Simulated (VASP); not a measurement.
# Cu in VASP: further runs

Cu is run at these levels: PBEsol; tasks: single point, relaxation of cell and atoms.

Program: VASP 6.6.1. These are calculated values, not measurements. Logs are shortened: lines on timing, memory, paths and dates and some standing lists are left out, and cuts for length are marked.

## Step 1: The cell of the first run

The typed cell holds 1 atom: a = 2.519 Å, b = 2.519 Å, c = 2.519 Å, α = 60.05°, β = 60.05°, γ = 60.05°.

## Step 2: Single point, PBEsol

The input, INCAR:

```
SYSTEM = Cu
PREC = Accurate ; ENCUT = 600
EDIFF = 1E-6 ; ISMEAR = 0
SIGMA = 0.1 ; LREAL = .FALSE.
LASPH = .TRUE. ; NELM = 120
ALGO = Normal ; ISIF = 2
LWAVE = .FALSE. ; LCHARG = .FALSE.
GGA = PS ; NBANDS = 12
GGA_COMPAT = .FALSE.
```

The input, KPOINTS:

```
Automatic mesh
0
G
  9 9 9
  0 0 0
```

The input, POSCAR:

```
Cu
1.0
    1.2606135723      0.7278155853      2.0564441105
   -1.2606135723      0.7278155853      2.0564441105
    0.0000000000     -1.4556311706      2.0564441106
Cu
1
Direct
    0.0000000000      0.0000000000      0.0000000000
```

Potentials or basis: VASP PAW PBE potentials, release 64 (Cu).

Started as:

```
$ cat potpaw_PBE.64/Cu/POTCAR > POTCAR
$ mpirun -np 1 vasp_std > vasp.out
```

OUTCAR:

```text
SYSTEM = Cu
   PREC = Accurate
   ENCUT = 600
   EDIFF = 1E-6
   ISMEAR = 0
   LREAL = .FALSE.
   LASPH = .TRUE.
   NELM = 120
   ISIF = 2
   GGA = PS

 ion  position               nearest neighbor table
   1  0.000  0.000  0.000-

  LATTYP: Found a trigonal (rhomboedric) cell.
 ALAT       =     2.5194889332
 COS(alpha) =     0.4993098557

  Lattice vectors:

 A1 = (   1.2606135723,   0.7278155853,   2.0564441105)
 A2 = (  -1.2606135723,   0.7278155853,   2.0564441105)
 A3 = (   0.0000000000,  -1.4556311706,   2.0564441106)

Analysis of symmetry for initial positions (statically):
=====================================================================
 Subroutine PRICEL returns:
 Original cell was already a primitive cell.

 Routine SETGRP: Setting up the symmetry group for a
 trigonal (rhombohedral) supercell.

 Subroutine GETGRP returns: Found 12 space group operations
 (whereof 12 operations were pure point group operations)
 out of a pool of 12 trial point group operations.

The static configuration has the point symmetry D_3d.

Analysis of symmetry for dynamics (positions and initial velocities):
=====================================================================
 Subroutine PRICEL returns:
 Original cell was already a primitive cell.

 Routine SETGRP: Setting up the symmetry group for a
 trigonal (rhombohedral) supercell.

 Subroutine GETGRP returns: Found 12 space group operations
 (whereof 12 operations were pure point group operations)
 out of a pool of 12 trial point group operations.

The dynamic configuration has the point symmetry D_3d.

 Subroutine INISYM returns: Found 12 space group operations
 (whereof 12 operations are pure point group operations),
 and found     1 'primitive' translations

----------------------------------------------------------------------------------------

                                     Primitive cell

  volume of cell :      11.3207

  direct lattice vectors                    reciprocal lattice vectors
     1.260613572  0.727815585  2.056444111     0.396632252  0.228995737  0.162092095
    -1.260613572  0.727815585  2.056444111    -0.396632252  0.228995737  0.162092095
     0.000000000 -1.455631171  2.056444111     0.000000000 -0.457991475  0.162092095

  length of vectors
     2.519488933  2.519488933  2.519488933     0.485829227  0.485829227  0.485829227

  position of ions in fractional coordinates (direct lattice)
     0.000000000  0.000000000  0.000000000

  ion indices of the primitive-cell ions
   primitive index   ion index
                 1           1

----------------------------------------------------------------------------------------

 KPOINTS: Automatic mesh

Automatic generation of k-mesh.
 Grid dimensions read from file:
 generate k-points for:    9    9    9

 Generating k-lattice:

  Cartesian coordinates                     Fractional coordinates (reciprocal lattice)
     0.044070250  0.025443971  0.018010233     0.111111111  0.000000000  0.000000000
    -0.044070250  0.025443971  0.018010233     0.000000000  0.111111111  0.000000000
     0.000000000 -0.050887942  0.018010233     0.000000000  0.000000000  0.111111111

  Length of vectors
     0.053981025  0.053981025  0.053981025

  Shift w.r.t. Gamma in fractional coordinates (k-lattice)
     0.000000000  0.000000000  0.000000000

 Subroutine IBZKPT returns following result:
 ===========================================

 Found     85 irreducible k-points:

 Following reciprocal coordinates:
            Coordinates               Weight
  0.000000  0.000000  0.000000      1.000000
  0.111111  0.000000  0.000000      6.000000
  0.222222 -0.000000  0.000000      6.000000
  0.333333 -0.000000  0.000000      6.000000
  0.444444 -0.000000  0.000000      6.000000
  0.111111  0.111111  0.000000      6.000000
[... 16 lines left out ...]
 -0.333333  0.333333  0.000000      6.000000
  0.444444  0.444444  0.000000      6.000000
 [... further k-points ...]
   k-points           NKPTS =     85   k-points in BZ     NKDIM =     85   number of bands    NBANDS=     12
   number of dos      NEDOS =    301   number of ions     NIONS =      1
   total plane-waves  NPLWV =   8000
   dimension x,y,z NGX =    20 NGY =   20 NGZ =   20
   dimension x,y,z NGXF=    40 NGYF=   40 NGZF=   40
   ions per type =               1
   NGX,Y,Z   is equivalent  to a cutoff of  13.20, 13.20, 13.20 a.u.
   NGXF,Y,Z  is equivalent  to a cutoff of  26.39, 26.39, 26.39 a.u.
 SYSTEM =  Cu
   PREC   = accura    normal or accurate (medium, high low for compatibility)
   ISTART =      0    job   : 0-new  1-cont  2-samecut
   ICHARG =      2    charge: 1-file 2-atom 10-const
   ISPIN  =      1    spin polarized calculation?
   LNONCOLLINEAR =      F non collinear calculations
   LSORBIT =      F    spin-orbit coupling
   LASPH  =      T    aspherical Exc in radial PAW
   ENCUT  =  600.0 eV  44.10 Ry    6.64 a.u.   5.03  5.03  5.03*2*pi/ulx,y,z
   NELM   =    120;   NELMIN=  2; NELMDL= -5     # of ELM steps
   EDIFF  = 0.1E-05   stopping-criterion for ELM
   LREAL  =      F    real-space projection
   EDIFFG = 0.1E-04   stopping-criterion for IOM
   NSW    =      0    number of steps for IOM
   IBRION =     -1    ionic relax: 0-MD 1-quasi-New 2-CG
   NFREE  =      0    steps in history (QN), initial steepest desc. (CG)
   ISIF   =      2    stress and relaxation
   ISYM   =      2    0-nonsym 1-usesym 2-fastsym
   POTIM  = 0.5000    time-step for ionic-motion
   TEBEG  =    0.0;   TEEND  =   0.0 temperature during run
   PSTRESS=    0.0 pullay stress
   NELECT =      11.0000    total number of electrons
   NUPDOWN=      -1.0000    fix difference up-down
   EMIN   =  10.00;   EMAX   =-10.00  energy-range for DOS
   EFERMI =   0.00;   METHOD = LEGACY
   ISMEAR =     0;   SIGMA  =   0.10  broadening in eV -4-tet -1-fermi 0-gaus
   EFERMI_NEDOS =   21; number of points for ismear=-14 and -15
   IALGO  =     38    algorithm
   IMIX   =      4    mixing-type and parameters
     AMIX     =   0.40;   BMIX     =  1.00
     AMIX_MAG =   1.60;   BMIX_MAG =  1.00
  volume/ion in A,a.u.               =      11.32        76.40
  Fermi-wavevector in a.u.,A,eV,Ry     =   1.621494  3.064179 35.773001  2.629241
  Thomas-Fermi vector in A             =   2.715261
   LORBIT       =      0    0 simple, 1 ext, 2 COOP (PROOUT), +10 PAW based schemes
   GGA     = PS    functional components
   LHFCALC =     F    Hartree Fock is set to
   AEXX    =    0.0000 exact exchange contribution
   IVDW    =     0    specifies the selected vdW correction
   LEPSILON=     F    determine dielectric tensor
   LRPA    =     F    only Hartree local field effects (RPA)
 non-spin polarized calculation
 Gauss-broadening in eV      SIGMA  =   0.10
  energy-cutoff  :      600.00
  volume of cell :       11.32
 maximum number of plane-waves:       385
   NGX =  9   NGY =  9   NGZ =  9

 number of electron      11.0000013 magnetization

 Free energy of the ion-electron system (eV)
  ---------------------------------------------------
  ext. energy  EPLUGINS =         0.00000000
  ---------------------------------------------------
  free energy    TOTEN  =        -4.32205785 eV

  energy without entropy =       -4.32144066  energy(sigma->0) =       -4.32174926

 E-fermi :   7.9929     XC(G=0): -13.1556

 val. band max:        7.7924807715   @ k =   0.4444   0.4444   0.1111
 cond. band min:       8.0969610390   @ k =  -0.4444   0.1111  -0.0000
 fundamental gap:      0.3044802674
 Fermi energy:         7.9928605521

 k-point     1 :       0.0000    0.0000    0.0000
  band No.  band energies     occupation
      1      -1.7813      2.00000
      2       4.7809      2.00000
      3       4.7809      2.00000
      4       4.7868      2.00000
      5       5.6708      2.00000
      6       5.6708      2.00000
      7      30.8577      0.00000
      8      33.7846      0.00000
      9      33.7846      0.00000
     10      33.8368      0.00000
     11      36.3073      0.00000
     12      36.3073      0.00000

 k-point     2 :       0.1111    0.0000    0.0000
  band No.  band energies     occupation
      1      -1.3215      2.00000
      2       4.6850      2.00000
      3       4.8627      2.00000
      4       4.8685      2.00000
      5       5.6427      2.00000
      6       5.6427      2.00000
      7      27.8837      0.00000
      8      31.6563      0.00000
      9      32.7421      0.00000
     10      32.7821      0.00000
     11      37.9220      0.00000
     12      37.9629      0.00000

 k-point     3 :       0.2222   -0.0000    0.0000
  band No.  band energies     occupation
      1      -0.0215      2.00000
      2       4.5154      2.00000
      3       4.9553      2.00000
      4       4.9620      2.00000
      5       5.7003      2.00000
      6       5.7009      2.00000
      7      22.0952      0.00000
      8      31.0076      0.00000
      9      31.5715      0.00000
     10      31.6049      0.00000
     11      37.7546      0.00000
     12      37.7696      0.00000

 k-point     4 :       0.3333   -0.0000    0.0000
  band No.  band energies     occupation
      1       1.6723      2.00000
      2       4.7545      2.00000
      3       4.8667      2.00000
      4       4.8735      2.00000
      5       5.9867      2.00000
      6       5.9888      2.00000
      7      16.7927      0.00000
      8      30.0805      0.00000
      9      30.8878      0.00000
     10      30.9147      0.00000
     11      35.2614      0.00000
     12      35.2764      0.00000

 k-point     5 :       0.4444   -0.0000    0.0000
  band No.  band energies     occupation
      1       2.5331      2.00000
      2       4.7610      2.00000
      3       4.7680      2.00000
      4       6.2383      2.00000
      5       6.2413      2.00000
      6       6.2604      2.00000
      7      12.6861      0.00000
      8      29.4238      0.00000
      9      30.6366      0.00000
     10      30.6584      0.00000
     11      33.7802      0.00000
     12      33.7982      0.00000
[... 228 lines left out ...]
      1       2.8926      2.00000
      2       3.5297      2.00000
      3       5.5589      2.00000
      4       5.9318      2.00000
      5       6.3172      2.00000
      6       7.7898      1.99592
      7      19.0992      0.00000
      8      19.4788      0.00000
      9      22.6336      0.00000
     10      27.2670      0.00000
     11      31.4275      0.00000
     12      47.0047      0.00000

 k-point    22 :      -0.4444    0.3333    0.0000
  band No.  band energies     occupation
      1       3.3096      2.00000
      2       3.6329      2.00000
      3       5.1340      2.00000
      4       5.7964      2.00000
      5       6.2963      2.00000
      6      10.7284      0.00000
      7      14.9766      0.00000
      8      17.2436      0.00000
      9      23.2417      0.00000
     10      27.6397      0.00000
     11      36.2591      0.00000
     12      44.9483      0.00000

 k-point    23 :      -0.3333    0.3333    0.0000
  band No.  band energies     occupation
      1       3.6826      2.00000
      2       3.8526      2.00000
      3       4.6341      2.00000
      4       5.5926      2.00000
      5       6.0618      2.00000
      6      11.2638      0.00000
      7      13.9928      0.00000
      8      16.7148      0.00000
      9      25.0108      0.00000
     10      28.2713      0.00000
     11      42.1350      0.00000
     12      42.9518      0.00000

 k-point    24 :       0.4444    0.4444    0.0000
  band No.  band energies     occupation
      1       2.7948      2.00000
      2       3.3300      2.00000
      3       6.2424      2.00000
      4       6.3621      2.00000
      5       6.3622      2.00000
      6       8.5147      0.00000
      7      16.4807      0.00000
      8      21.5122      0.00000
      9      21.5457      0.00000
     10      25.9915      0.00000
     11      28.9455      0.00000
     12      50.6576      0.00000

 [... further k-points ...]

------------------------ aborting loop because EDIFF is reached ----------------------------------------

  FORCE on cell =-STRESS in cart. coord.  units (eV):
  Direction    XX          YY          ZZ          XY          YZ          ZX
  --------------------------------------------------------------------------------------
  -------------------------------------------------------------------------------------
  Total        0.0475635      0.0475635      0.0624915      0.0000000     -0.0000000      0.0000000
  in kB        6.7315133      6.7315133      8.8442276      0.0000000     -0.0000000      0.0000000
  external PRESSURE =       7.4357514 kB  Pullay stress =       0.0000000 kB

 VOLUME and BASIS-vectors are now :
 -----------------------------------------------------------------------------
  energy-cutoff  :      600.00
  volume of cell :       11.32
      direct lattice vectors                 reciprocal lattice vectors
     1.260613572  0.727815585  2.056444111     0.396632252  0.228995737  0.162092095
    -1.260613572  0.727815585  2.056444111    -0.396632252  0.228995737  0.162092095
     0.000000000 -1.455631171  2.056444111     0.000000000 -0.457991475  0.162092095

 POSITION                                       TOTAL-FORCE (eV/Angst)
 -----------------------------------------------------------------------------------
      0.00000      0.00000      0.00000        -0.000000     -0.000000     -0.000000
 -----------------------------------------------------------------------------------
    total drift:                               -0.000000     -0.000000      0.000000

  FREE ENERGIE OF THE ION-ELECTRON SYSTEM (eV)
  ---------------------------------------------------
  free  energy   TOTEN  =        -4.3220578476 eV

  energy  without entropy=       -4.3214406643  energy(sigma->0) =       -4.32174926
```

It took 7.9 s on 1 thread of Intel Xeon Platinum 8488C (Sapphire Rapids), shared host; peak memory 0.13 GiB.

What came out:

```
Free energy            : -4.3221 eV
Pressure               : 0.7 GPa
Band gap on the k mesh : zero (an odd number of electrons rules out a gap without spin polarisation)
```

Stress tensor (GPa, compression positive):
```
0.67 0.00 0.00
0.00 0.67 0.00
0.00 0.00 0.88
```

Levels at points of the mesh, in eV from the Fermi level:
```csv
k point,band 3,band 4,band 5,band 6,band 7,band 8,band 9,band 10
"(0.00, 0.00, 0.00)",-3.21,-3.21,-2.32,-2.32,22.86,25.79,25.79,25.84
```

Caveat: the PAW data sets were made with another functional, which shifts forces and pressure a little.

## Step 3: Single point, PBEsol

The input, INCAR:

```
  ALGO = Normal
  EDIFF = 1E-6
  ENCUT = 600
  GGA = PS
  GGA_COMPAT = False
  ISIF = 2
  ISMEAR = 0
  LASPH = True
  LCHARG = False
  LREAL = False
  LWAVE = False
  NBANDS = 12
  NELM = 120
  PREC = Accurate
  SIGMA = 0.1
```

The input, KPOINTS:

```
k-points
0
Gamma
  9 9 9
```

The input, POSCAR:

```
Cu
1.0
    1.2601481857      0.7275468942      2.0575276131
   -1.2601481857      0.7275468942      2.0575276131
    0.0000000000     -1.4550937884      2.0575276131
Cu
1
Direct
    0.5000000000      0.5000000000      0.5000000000
```

Potentials or basis: VASP PAW PBE potentials, release 64 (Cu).

Started as:

```
$ cat potpaw_PBE.64/Cu/POTCAR > POTCAR
$ mpirun -np 1 vasp_std > vasp.out
```

Wall time 8 s (1 thread of Intel Xeon Platinum 8488C (Sapphire Rapids), shared host); peak memory 0.13 GiB.

Results (log left out):

```yaml
Free_energy: -4.3221 eV
Pressure: 0.8 GPa
Band_gap_on_the_k_mesh: zero (an odd number of electrons rules out a gap without spin polarisation)
```

Levels at points of the mesh, in eV from the Fermi level:
```
           k point  band 4  band 5  band 6  band 7  band 8  band 9
(0.00, 0.00, 0.00)   -3.21   -2.32   -2.32   22.87   25.81   25.81
```

Caveat: the PAW data sets were made with another functional, which shifts forces and pressure a little.

[end of part 1 of 3]
